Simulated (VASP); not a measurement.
Set up this calculation in VASP 6.6.1, as the native input.

* Task: single point
* Functional: r2SCAN
* Potentials or basis: VASP PAW PBE potentials, release 64 (N)
* Cutoff: 580 eV
* k mesh: 1 × 1 × 1
* Occupations: gaussian, width 0.01 eV
* Spin: no spin polarisation
* Dipole correction: no
* Further INCAR settings: ALGO = Normal; EDIFF = 1e-06; NBANDS = 12

The system is N2, in a box.

```
N
1.0
    10.00000    0.00000    0.00000
     0.00000   10.50000    0.00000
     0.00000    0.00000   11.00000
N
2
Direct
  0.50000 0.50000 0.45001
  0.50000 0.50000 0.54999
```

The input as run:

POSCAR

```
N
1.0
   10.0000000000      0.0000000000      0.0000000000
    0.0000000000     10.5000000000      0.0000000000
    0.0000000000      0.0000000000     11.0000000000
N
2
Direct
    0.5000000000      0.5000000000      0.4500092982
    0.5000000000      0.5000000000      0.5499907018
```

INCAR.step1

```
  ALGO = Normal
  EDIFF = 1E-5
  ENCUT = 580
  GGA = PE
  GGA_COMPAT = False
  ISMEAR = 0
  LASPH = True
  LCHARG = False
  LREAL = False
  LWAVE = True
  NBANDS = 12
  NELM = 120
  NELMDL = -8
  PREC = Accurate
  SIGMA = 0.01
```

INCAR.step2

```
  ALGO = Normal
  EDIFF = 1E-6
  ENCUT = 580
  GGA_COMPAT = False
  ISIF = 2
  ISMEAR = 0
  ISTART = 1
  LASPH = True
  LCHARG = False
  LMIXTAU = True
  LREAL = False
  LWAVE = False
  METAGGA = R2SCAN
  NBANDS = 12
  NELM = 120
  PREC = Accurate
  SIGMA = 0.01
```

KPOINTS

```
k-points
0
Gamma
  1 1 1
```

Potentials or basis: VASP PAW PBE potentials, release 64 (N).

Run with:

```console
$ cat potpaw_PBE.64/N/POTCAR > POTCAR
$ cp INCAR.step1 INCAR
$ mpirun -np 1 vasp_gam > vasp.out
$ cp INCAR.step2 INCAR
$ mpirun -np 1 vasp_gam > vasp.out
```

Results of the run:

| Quantity | Value |
| --- | --- |
| Largest force | 1.035 eV/Å |
| Gap between the frontier levels | 9.00 eV |

Caveat: the standard files for N, O and F lose accuracy on very short bonds; the PAW data sets were made with another functional, which shifts forces and pressure a little.

It took 2.9 min on 1 thread of AMD EPYC 9R45 (Zen 5), with other jobs on the host, peak memory 1.1 GiB.
